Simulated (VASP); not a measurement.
Runs of VASP 6.6.1 on Ti3GePt. The structure is that of space group Pm-3m (No. 221), or close to it. The cells are those of the table. The cell was generated, and may not be a known phase.

```tsv
task	spin	cell	k mesh	cutoff (eV)	gap on the mesh (eV)	pressure (GPa)	relaxed volume (Å³/atom)
single point	off	a = 4.778 Å, 5 atoms	4 × 4 × 4	520	none	0.0	-
single point	off	a = 4.219 Å, 5 atoms	4 × 4 × 4	520	none	76.3	-
single point	collinear	a = 4.778 Å, 5 atoms	4 × 4 × 4	500	none	0.0	-
relaxation of cell and atoms	off	relaxed from a = 4.219 Å, 5 atoms	4 × 4 × 4	600	none	0.0	(a)
relaxation of cell and atoms	off	relaxed from a = 4.778 Å, 5 atoms	8 × 8 × 8	600	none	0.1	21.85
```

Alike in all rows: level PBE; potentials or basis VASP PAW PBE potentials, release 64 (Ti_sv, Ge_d, Pt); smearing gaussian 0.1 eV.

Fill in the values left out.

(a) 21.79.

Caveats: some runs use coarse meshes; spin-orbit coupling is left out, which moves the levels of the heavy elements; the volume moved by over 15 % at a fixed basis, so the end points are rough (at least some runs).

A k mesh can miss the band edges, and the runs leave out spin-orbit coupling on Ge, Pt.

A gap of «none» marks levels without a gap at the run's occupations.

Wall-clock times with 5 atoms in the input: PBE single point (3 runs), 48 s to 2 min each; PBE cell relaxation (2 runs), 4 to 23 min each. They ran on one MPI rank of Intel Xeon 8481C or Intel Xeon Platinum 8375C (Ice Lake). Launch command: `mpirun -np 1 vasp_std > vasp.out`. The times give a sense of scale, and aren't a controlled comparison. The hosts were shared, so the times are rough.
